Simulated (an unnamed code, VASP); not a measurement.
# Two plane-wave programs on SrCl2

File POSCAR:

```
SrCl2
1.0
    0.0000000000      3.4976509443      3.4976509443
    3.4976509443      0.0000000000      3.4976509443
    3.4976509443      3.4976509443      0.0000000000
Sr Cl
1 2
Direct
    0.0000000000      0.0000000000      0.0000000000
    0.2500000000      0.2500000000      0.2500000000
    0.7500000000      0.7500000000      0.7500000000
```

File INCAR.step1:

```
PREC = Accurate ; ENCUT = 520
EDIFF = 1E-5 ; ISMEAR = 0
SIGMA = 0.01 ; LREAL = False
LASPH = True ; NELM = 80
ALGO = Normal ; ISIF = 2
LWAVE = True ; LCHARG = False
GGA = PE ; NBANDS = 19
```

The input INCAR.step2:

```
PREC = Accurate ; ENCUT = 520
EDIFF = 1E-6 ; ISMEAR = 0
SIGMA = 0.01 ; LREAL = False
LASPH = True ; NELM = 80
ALGO = Normal ; ISIF = 2
LWAVE = False ; LCHARG = False
GGA = PE ; LHFCALC = True
HFSCREEN = 0.2079 ; PRECFOCK = Normal
ISTART = 1 ; NBANDS = 19
```

KPOINTS

```
Automatic mesh
0
Gamma
  4 4 4
```

Input for the unnamed code:

```yaml
crystal:
  lattice:
    - [0.0, 3.4976509443, 3.4976509443]
    - [3.4976509443, 0.0, 3.4976509443]
    - [3.4976509443, 3.4976509443, 0.0]
  atoms:
    - { symbol: Sr, position: [0.0, 0.0, 0.0] }
    - { symbol: Cl, position: [0.25, 0.25, 0.25] }
    - { symbol: Cl, position: [0.75, 0.75, 0.75] }
kpoints:
  mp_grid: { grid: [4, 4, 4] }
hamiltonian:
  xc: hse06
scf:
  occupations: { method: fixed }
  n_extra_bands: 4
output:
  forces: true
  stress: true
  eigenvalues: true
```

Alike in both runs: task single point; functional HSE06; k mesh 4 × 4 × 4; no spin polarisation.

|  | VASP | unnamed code |
| --- | --- | --- |
| version | VASP 6.6.1 | unnamed code |
| potentials or method | VASP PAW PBE potentials, release 64 (Sr_sv, Cl) | plane waves, PAW |
| plane-wave cutoff (eV) | 520 | 420 |
| occupations | gaussian, width 0.01 eV | fixed |
| valence electrons in the cell | 24 | 24 |

```csv
,VASP,unnamed code,unnamed code less VASP
gap on the k mesh at the Fermi level (eV),6.58,6.59,+0.007
pressure (GPa),0.3,0.2,-0.06
```

The unnamed code's warnings: stress exchange threshold loose, stress scf threshold loose.

How long it took:

- unnamed code: 5.6 s of wall time on 4 threads of an Arm Neoverse V2, started by `dft run input.yaml --threads 4 --pin off --max-ram 3686MiB --backend cpu --events-out ev --progress --plain --runs-dir out`.

Each run was timed once on a host shared with other jobs, which can slow it. A time includes anything else that the run computed. The unnamed code was a development build.
